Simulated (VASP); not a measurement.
Set up this calculation in VASP 6.6.1, as the native input.

```yaml
Task: single point
Functional: PBE
Dispersion: D3(BJ)
Potentials_or_basis: VASP PAW PBE potentials, release 64 (Ge_d, H)
Cutoff: 520 eV
k_mesh: 2 × 2 × 2
Occupations: fermi-dirac, width 0.05 eV
Spin: no spin polarisation
Dipole_correction: no
Further_INCAR_settings: LREAL = Auto; ALGO = Normal; EDIFF = 1e-06; NBANDS = 126
```

The structure of Ge16H (a cell with a defect) lies in POSCAR:

```
Ge16H
1.0
    0.0000000000      5.6600000000      5.6600000000
    5.6600000000      0.0000000000      5.6600000000
    5.6600000000      5.6600000000      0.0000000000
Ge H
16 1
Direct
   -0.0429151943     -0.0764310954      0.1146819788
    0.1502473498      0.1239752650      0.0606007067
   -0.0172703180      0.0535247350      0.4253091873
    0.0806890459      0.1204593640      0.6349293286
    0.0043639576      0.4915017668     -0.0351236749
    0.1825088339      0.5320671378      0.1208480565
   -0.0337367491      0.4865636042      0.5206272085
    0.1102473498      0.6416254417      0.5974028269
    0.5215547703     -0.0126501767     -0.0217314488
    0.6178003534      0.1434010601      0.0940194346
    0.5113604240      0.0246643110      0.4889222615
    0.6280035336      0.1595406360      0.6164134276
    0.5291784452      0.5064045936      0.0319876325
    0.6589664311      0.6184893993      0.1506448763
    0.5028710247      0.5230653710      0.5319522968
    0.6017314488      0.6626148410      0.6691872792
    0.3122614841      0.2205830389      0.2215547703
```

The input as run:

INCAR

```
PREC     = Accurate       # precision mode
ENCUT    = 520            # plane-wave cutoff, eV
EDIFF    = 1E-6           # SCF threshold, eV
ISMEAR   = -1             # smearing method
SIGMA    = 0.05           # smearing width, eV
LREAL    = Auto         
LASPH    = T              # aspherical terms in the spheres
NELM     = 80             # most SCF steps
ALGO     = Normal         # electronic algorithm
ISIF     = 2              # what is computed and relaxed
LWAVE    = F              # write WAVECAR
LCHARG   = F              # write CHGCAR
GGA      = PE             # functional
IVDW     = 12             # dispersion correction
NBANDS   = 126            # bands
```

KPOINTS

```
regular mesh
0
Gamma
  2 2 2
```

Potentials or basis: VASP PAW PBE potentials, release 64 (Ge_d, H).

Command:

```bash
$ cat potpaw_PBE.64/Ge_d/POTCAR potpaw_PBE.64/H/POTCAR > POTCAR
$ mpirun -np 1 vasp_std > vasp.out
```

Results of the run:

```yaml
Pressure: 3.1 GPa
Largest_force: 1.855 eV/Å
Band_gap_on_the_k_mesh: zero (an odd number of electrons rules out a gap without spin polarisation)
Dispersion_energy_per_atom: -0.295 eV
```

Caveat: the k points lie up to 0.48 Å⁻¹ apart, too coarse for converged energies and pressures of a metal.

It took 12 min on 1 thread of Intel(R) Xeon(R) Platinum 8488C (Sapphire Rapids), with other jobs on the host, peak memory 0.6 GiB.
